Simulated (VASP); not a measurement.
# SnO in VASP: settings compared

Aim: see how the results for SnO move with the level of theory and the settings. Levels: BLYP+D3(BJ), PBE. Tasks: relaxation of cell and atoms, single point.

All numbers are computed with VASP 6.6.1; they aren't measurements. Logs are shortened: lines on timing, memory, paths and dates and some standing lists are left out, and cuts for length are marked.

**1. The cell of the first run**

Symmetry: P4/nmm, No. 129, tetragonal system. Conventional cell: a = 3.814 Å, b = 3.814 Å, c = 4.887 Å, α = 90.00°, β = 90.00°, γ = 90.00°. Within 2.9 Å of Sn (site symmetry 4mm) lie 4 O at 2.23 Å. Within 2.9 Å of O (site symmetry -4m2) lie 4 Sn at 2.23 Å and 4 O at 2.70 Å.

**2. Relaxation of cell and atoms, BLYP+D3(BJ)**

INCAR reads:

```
AGGAC    = 1.0          
AGGAX    = 1.0          
ALDAC    = 0.0          
ALDAX    = 1.0          
ALGO     = Normal         # electronic algorithm
EDIFF    = 1E-6           # SCF threshold, eV
EDIFFG   = -0.01          # ionic threshold
ENCUT    = 600            # plane-wave cutoff, eV
GGA      = B5             # functional
IBRION   = 2              # ionic algorithm
ISIF     = 3              # what is computed and relaxed
ISMEAR   = -1             # smearing method
IVDW     = 12             # dispersion correction
LASPH    = T              # aspherical terms in the spheres
LCHARG   = F              # write CHGCAR
LREAL    = F              # projectors in reciprocal space
LWAVE    = F              # write WAVECAR
NELM     = 60             # most SCF steps
NSW      = 60             # ionic steps
PREC     = Accurate       # precision mode
SIGMA    = 0.05           # smearing width, eV
VDW_A1   = 0.4298       
VDW_A2   = 4.2359       
VDW_S6   = 1.0          
VDW_S8   = 2.6996
```

KPOINTS reads:

```
k-points
0
Gamma
  7 7 6
```

POSCAR reads:

```
SnO
1.0
    3.8136952200      0.0000000000      0.0000000000
    0.0000000000      3.8136952200      0.0000000000
    0.0000000000      0.0000000000      4.8869133000
Sn O
2 2
Direct
    0.5000000000      0.0000000000      0.7646261400
    0.0000000000      0.5000000000      0.2353738600
    0.0000000000      0.0000000000      0.0000000000
    0.5000000000      0.5000000000      0.0000000000
```

Potentials or basis: VASP PAW PBE potentials, release 64 (Sn_d, O).

The run is started by

```sh
> cat potpaw_PBE.64/Sn_d/POTCAR potpaw_PBE.64/O/POTCAR > POTCAR
> mpirun -np 1 vasp_std > vasp.out
```

OUTCAR:

```text
EDIFF = 1E-6
   EDIFFG = -0.01
   ENCUT = 600
   GGA = B5
   IBRION = 2
   ISIF = 3
   ISMEAR = -1
   IVDW = 12
   LASPH = T
   LREAL = F
   NELM = 60
   NSW = 60
   PREC = Accurate
 IVDW          = 12

 ion  position               nearest neighbor table
   1  0.500  0.000  0.765-   3 2.23   4 2.23   4 2.23   3 2.23   2 3.54   2 3.54   2 3.54   2 3.54
                             2 3.74   2 3.74   2 3.74   2 3.74
   2  0.000  0.500  0.235-   3 2.23   4 2.23   3 2.23   4 2.23   1 3.54   1 3.54   1 3.54   1 3.54
                             1 3.74   1 3.74   1 3.74   1 3.74
   3  0.000  0.000  0.000-   1 2.23   2 2.23   2 2.23   1 2.23
   4  0.500  0.500  0.000-   1 2.23   2 2.23   1 2.23   2 2.23

  LATTYP: Found a simple tetragonal cell.
 ALAT       =     3.8136952200
 C/A-ratio  =     1.2814116016

  Lattice vectors:

 A1 = (   3.8136952200,   0.0000000000,   0.0000000000)
 A2 = (   0.0000000000,   3.8136952200,   0.0000000000)
 A3 = (   0.0000000000,   0.0000000000,   4.8869133000)

Analysis of symmetry for initial positions (statically):
=====================================================================
 Subroutine PRICEL returns:
 Original cell was already a primitive cell.

 Routine SETGRP: Setting up the symmetry group for a
 simple tetragonal supercell.

 Subroutine GETGRP returns: Found 16 space group operations
 (whereof  8 operations were pure point group operations)
 out of a pool of 16 trial point group operations.

The static configuration has the point symmetry D_2d.
 The point group associated with its full space group is D_4h.

Analysis of symmetry for dynamics (positions and initial velocities):
=====================================================================
 Subroutine PRICEL returns:
 Original cell was already a primitive cell.

 Routine SETGRP: Setting up the symmetry group for a
 simple tetragonal supercell.

 Subroutine GETGRP returns: Found 16 space group operations
 (whereof  8 operations were pure point group operations)
 out of a pool of 16 trial point group operations.

The dynamic configuration has the point symmetry D_2d.
 The point group associated with its full space group is D_4h.

 Subroutine INISYM returns: Found 16 space group operations
 (whereof  8 operations are pure point group operations),
 and found     1 'primitive' translations

----------------------------------------------------------------------------------------

                                     Primitive cell

  volume of cell :      71.0766

  direct lattice vectors                    reciprocal lattice vectors
     3.813695220  0.000000000  0.000000000     0.262212878  0.000000000  0.000000000
     0.000000000  3.813695220  0.000000000     0.000000000  0.262212878  0.000000000
     0.000000000  0.000000000  4.886913300     0.000000000  0.000000000  0.204628144

  length of vectors
     3.813695220  3.813695220  4.886913300     0.262212878  0.262212878  0.204628144

  position of ions in fractional coordinates (direct lattice)
     0.500000000  0.000000000  0.764626140
     0.000000000  0.500000000  0.235373860
     0.000000000  0.000000000  0.000000000
     0.500000000  0.500000000  0.000000000

  ion indices of the primitive-cell ions
   primitive index   ion index
                 1           1
                 2           2
                 3           3
                 4           4

----------------------------------------------------------------------------------------

 KPOINTS: k-points

Automatic generation of k-mesh.
 Grid dimensions read from file:
 generate k-points for:    7    7    6

 Generating k-lattice:

  Cartesian coordinates                     Fractional coordinates (reciprocal lattice)
     0.037458983  0.000000000  0.000000000     0.142857143  0.000000000  0.000000000
     0.000000000  0.037458983  0.000000000     0.000000000  0.142857143  0.000000000
     0.000000000  0.000000000  0.034104691     0.000000000  0.000000000  0.166666667

  Length of vectors
     0.037458983  0.037458983  0.034104691

  Shift w.r.t. Gamma in fractional coordinates (k-lattice)
     0.000000000  0.000000000  0.000000000

 Subroutine IBZKPT returns following result:
 ===========================================

 Found     40 irreducible k-points:

 Following reciprocal coordinates:
            Coordinates               Weight
  0.000000  0.000000  0.000000      1.000000
  0.142857  0.000000  0.000000      4.000000
  0.285714  0.000000  0.000000      4.000000
  0.428571  0.000000  0.000000      4.000000
  0.142857  0.142857  0.000000      4.000000
  0.285714  0.142857  0.000000      8.000000
[... 16 lines left out ...]
  0.285714  0.000000  0.333333      8.000000
  0.428571  0.000000  0.333333      8.000000
 [... further k-points ...]
   k-points           NKPTS =     40   k-points in BZ     NKDIM =     40   number of bands    NBANDS=     24
   number of dos      NEDOS =    301   number of ions     NIONS =      4
   total plane-waves  NPLWV =  36000
   dimension x,y,z NGX =    30 NGY =   30 NGZ =   40
   dimension x,y,z NGXF=    60 NGYF=   60 NGZF=   80
   ions per type =               2   2
   NGX,Y,Z   is equivalent  to a cutoff of  13.08, 13.08, 13.61 a.u.
   NGXF,Y,Z  is equivalent  to a cutoff of  26.16, 26.16, 27.21 a.u.
 SYSTEM =  unknown system
   PREC   = accura    normal or accurate (medium, high low for compatibility)
   ISTART =      0    job   : 0-new  1-cont  2-samecut
   ICHARG =      2    charge: 1-file 2-atom 10-const
   ISPIN  =      1    spin polarized calculation?
   LNONCOLLINEAR =      F non collinear calculations
   LSORBIT =      F    spin-orbit coupling
   LASPH  =      T    aspherical Exc in radial PAW
   ENCUT  =  600.0 eV  44.10 Ry    6.64 a.u.   7.62  7.62  9.76*2*pi/ulx,y,z
   NELM   =     60;   NELMIN=  2; NELMDL= -5     # of ELM steps
   EDIFF  = 0.1E-05   stopping-criterion for ELM
   LREAL  =      F    real-space projection
   EDIFFG = -.1E-01   stopping-criterion for IOM
   NSW    =     60    number of steps for IOM
   IBRION =      2    ionic relax: 0-MD 1-quasi-New 2-CG
   NFREE  =      1    steps in history (QN), initial steepest desc. (CG)
   ISIF   =      3    stress and relaxation
   ISYM   =      2    0-nonsym 1-usesym 2-fastsym
   POTIM  = 0.5000    time-step for ionic-motion
   TEBEG  =    0.0;   TEEND  =   0.0 temperature during run
   PSTRESS=    0.0 pullay stress
   NELECT =      40.0000    total number of electrons
   NUPDOWN=      -1.0000    fix difference up-down
   EMIN   =  10.00;   EMAX   =-10.00  energy-range for DOS
   EFERMI =   0.00;   METHOD = LEGACY
   ISMEAR =    -1;   SIGMA  =   0.05  broadening in eV -4-tet -1-fermi 0-gaus
   EFERMI_NEDOS =   21; number of points for ismear=-14 and -15
   IALGO  =     38    algorithm
   IMIX   =      4    mixing-type and parameters
     AMIX     =   0.40;   BMIX     =  1.00
     AMIX_MAG =   1.60;   BMIX_MAG =  1.00
  volume/ion in A,a.u.               =      17.77       119.91
  Fermi-wavevector in a.u.,A,eV,Ry     =   1.351614  2.554180 24.855939  1.826860
  Thomas-Fermi vector in A             =   2.479021
   LORBIT       =      0    0 simple, 1 ext, 2 COOP (PROOUT), +10 PAW based schemes
   GGA     = B5    functional components
   LHFCALC =     F    Hartree Fock is set to
   AEXX    =    0.0000 exact exchange contribution
   IVDW    =    12    specifies the selected vdW correction
   LEPSILON=     F    determine dielectric tensor
   LRPA    =     F    only Hartree local field effects (RPA)
 conjugate gradient relaxation of ions
 non-spin polarized calculation
  energy-cutoff  :      600.00
  volume of cell :       71.08
 maximum number of plane-waves:      2399
   NGX = 15   NGY = 15   NGZ = 19

--------------------------------------- Ionic step        1  -------------------------------------------

 number of electron      40.0000019 magnetization

 Free energy of the ion-electron system (eV)
  ---------------------------------------------------
  ext. energy  EPLUGINS =         0.00000000
  ---------------------------------------------------
  free energy    TOTEN  =       -20.93603559 eV

  energy without entropy =      -20.93598249  energy(sigma->0) =      -20.93600904

------------------------ aborting loop because EDIFF is reached ----------------------------------------

 Edisp (eV)   -2.10765

 E8    (eV) :    -1.5455

  FORCE on cell =-STRESS in cart. coord.  units (eV):
  Direction    XX          YY          ZZ          XY          YZ          ZX
  --------------------------------------------------------------------------------------
  -------------------------------------------------------------------------------------
  Total       1.89050     1.89050     1.14649     0.00000     0.00000     0.00000
  in kB      42.61492    42.61492    25.84370     0.00000     0.00000     0.00000
  external pressure =       37.02 kB  Pullay stress =        0.00 kB
[... 103 lines left out ...]
  FREE ENERGIE OF THE ION-ELECTRON SYSTEM (eV)
  ---------------------------------------------------
  free  energy   TOTEN  =       -23.0802110191 eV

  energy  without entropy=      -23.0801659883  energy(sigma->0) =      -23.08018850

[... ionic steps 4 to 12 ...]

--------------------------------------- Ionic step       13  -------------------------------------------

 number of electron      39.9999995 magnetization

------------------------ aborting loop because EDIFF is reached ----------------------------------------

 Edisp (eV)   -2.08713

 E8    (eV) :    -1.5313
[... 73 lines left out ...]
  energy  without entropy=      -23.0857832270  energy(sigma->0) =      -23.08581777

--------------------------------------- Ionic step       15  -------------------------------------------

 number of electron      39.9999995 magnetization

 Free energy of the ion-electron system (eV)
  ---------------------------------------------------
  ext. energy  EPLUGINS =         0.00000000
  ---------------------------------------------------
  free energy    TOTEN  =       -21.00073328 eV

  energy without entropy =      -21.00066362  energy(sigma->0) =      -21.00069845

 E-fermi :   7.2755     XC(G=0):  -9.5883

 val. band max:        7.0019277918   @ k =   0.0000   0.0000   0.0000
 cond. band min:       7.5560392099   @ k =   0.4286   0.4286   0.0000
 fundamental gap:      0.5541114180
 Fermi energy:         7.2754783737

 k-point     1 :       0.0000    0.0000    0.0000
  band No.  band energies     occupation
      1     -14.6706      2.00000
      2     -14.3245      2.00000
      3     -14.3245      2.00000
      4     -14.3161      2.00000
      5     -14.2887      2.00000
      6     -14.2789      2.00000
[... 637 lines left out ...]
     23      11.8979      0.00000
     24      12.9724      0.00000

 [... further k-points ...]

------------------------ aborting loop because EDIFF is reached ----------------------------------------

 Edisp (eV)   -2.08512

 E8    (eV) :    -1.5298

  FORCE on cell =-STRESS in cart. coord.  units (eV):
  Direction    XX          YY          ZZ          XY          YZ          ZX
  --------------------------------------------------------------------------------------
  -------------------------------------------------------------------------------------
  Total       0.00760     0.00760    -0.02010     0.00000     0.00000     0.00000
  in kB       0.16925     0.16925    -0.44730     0.00000     0.00000     0.00000
  external pressure =       -0.04 kB  Pullay stress =        0.00 kB
[... 19 lines left out ...]
  FREE ENERGIE OF THE ION-ELECTRON SYSTEM (eV)
  ---------------------------------------------------
  free  energy   TOTEN  =       -23.0858532198 eV

  energy  without entropy=      -23.0857835578  energy(sigma->0) =      -23.08581839

 reached required accuracy - stopping structural energy minimisation
```

It took 22 min on 1 thread of Intel Xeon 8259CL, shared host; peak memory 0.21 GiB.

What came out:

```yaml
Free_energy: -23.0859 eV
Relaxed_volume: 18.00 Å³/atom
Relaxed_cell: a = 3.873 Å, b = 3.873 Å, c = 4.799 Å, α = 90.00°, β = 90.00°, γ = 90.00°
Space_group_after_relaxing_to_0.1_Å: P4/nmm (No. 129)
Energy_gained_by_relaxing: 10.5 meV/atom
Ionic_steps: 15
Pressure_after_relaxing: 0.0 GPa
Largest_force_after_relaxing: 0.007 eV/Å
Band_gap_on_the_k_mesh: 0.55 eV (least direct gap 2.22 eV)
Dispersion_energy_per_atom: -0.521 eV
```

Forces in eV/Å, atoms in the order of the input:
```
Sn   0.000  0.000  0.007
Sn   0.000  0.000 -0.007
O    0.000  0.000  0.000
O    0.000  0.000  0.000
```

The path:
```tsv
step	energy change (eV)	largest force (eV/Å)	pressure (GPa)	volume (Å³)
1	0.0000	0.6887	3.70	71.08
2	-0.0031	0.6454	-3.29	75.38
3	-0.0365	0.0244	-0.13	73.22
4	-0.0365	0.0108	-0.04	73.18
5	-0.0383	0.0292	-0.06	73.16
6	-0.0396	0.0973	-0.13	73.12
7	-0.0407	0.0469	-0.24	72.92
8	-0.0414	0.0137	-0.38	72.68
9	-0.0420	0.0366	0.05	72.14
10	-0.0420	0.0385	0.08	72.11
11	-0.0421	0.0139	0.07	71.97
12	-0.0421	0.0060	0.07	71.85
13	-0.0421	0.0050	0.07	71.91
14	-0.0422	0.0105	-0.05	72.00
15	-0.0422	0.0067	0.00	71.98
```

Final structure:
```cif
data_structure
_symmetry_space_group_name_H-M 'P 1'
_symmetry_Int_Tables_number 1
_cell_length_a 3.8730
_cell_length_b 3.8730
_cell_length_c 4.7987
_cell_angle_alpha 90.000
_cell_angle_beta 90.000
_cell_angle_gamma 90.000
_cell_volume 71.98
loop_
_atom_site_label
_atom_site_type_symbol
_atom_site_fract_x
_atom_site_fract_y
_atom_site_fract_z
_atom_site_occupancy
Sn1 Sn 0.50000 0.00000 0.75736 1
Sn2 Sn 0.00000 0.50000 0.24264 1
O1 O 0.00000 0.00000 0.00000 1
O2 O 0.50000 0.50000 0.00000 1
```

Caveat: semilocal functionals underestimate gaps, and a narrow one can read as zero; the PAW data sets were made with another functional, which shifts forces and pressure a little; spin-orbit coupling is left out, which moves the levels of the heavy elements.

**3. Single point, PBE (atoms moved at random)**

INCAR reads:

```
PREC = Accurate ; ENCUT = 520
EDIFF = 1E-6 ; ISMEAR = -1
SIGMA = 0.05 ; LREAL = F
LASPH = T ; NELM = 100
ALGO = Normal ; ISIF = 2
LWAVE = F ; LCHARG = F
GGA = PE ; NBANDS = 28
```

KPOINTS reads:

```
regular mesh
0
Gamma
  7 7 6
```

POSCAR reads:

```
SnO
1.0
    3.8136952200      0.0000000000      0.0000000000
    0.0000000000      3.8136952200      0.0000000000
    0.0000000000      0.0000000000      4.8869133000
Sn O
2 2
Direct
    0.5091850000     -0.0043280000      0.7697660000
    0.0031930000      0.5007510000      0.2249020000
    0.0068460000      0.0034470000     -0.0019050000
    0.4935640000      0.4956290000     -0.0016140000
```

Potentials or basis: VASP PAW PBE potentials, release 64 (Sn_d, O).

The run is started by

```sh
> cat potpaw_PBE.64/Sn_d/POTCAR potpaw_PBE.64/O/POTCAR > POTCAR
> mpirun -np 1 vasp_std > vasp.out
```

Wall time 6.2 min (1 thread of Intel Xeon 8259CL, shared host); peak memory 0.32 GiB.

Results (log left out):

```yaml
Free_energy: -22.6090 eV
Pressure: 6.4 GPa
Largest_force: 1.256 eV/Å
Band_gap_on_the_k_mesh: 0.62 eV (least direct gap 1.94 eV)
```

Forces in eV/Å, atoms in the order of the input:
```
Sn  -0.110  0.048 -1.163
Sn  -0.104  0.000  1.252
O   -0.191 -0.189 -0.029
O    0.406  0.141 -0.059
```

Stress tensor (GPa, compression positive):
```
 6.51  0.04 -0.20
 0.04  6.39  0.02
-0.20  0.02  6.32
```

Levels at points of the mesh, in eV from the valence-band top:
```
           k point  band 18  band 19  band 20  band 21  band 22  band 23
(0.00, 0.00, 0.00)    -3.38    -3.36    -0.01     1.98     4.08     5.00
(0.00, 0.00, 0.50)    -3.38    -3.15    -2.08     1.53     3.25     3.26
```

Caveat: the cell differs from its parent crystal (atoms moved at random); the cell stands under pressure; semilocal functionals underestimate gaps, and a narrow one can read as zero; spin-orbit coupling is left out, which moves the levels of the heavy elements; forces of over 1 eV/Å act on the atoms, so gaps and moduli don't describe the material at rest. A k mesh can miss the band edges.
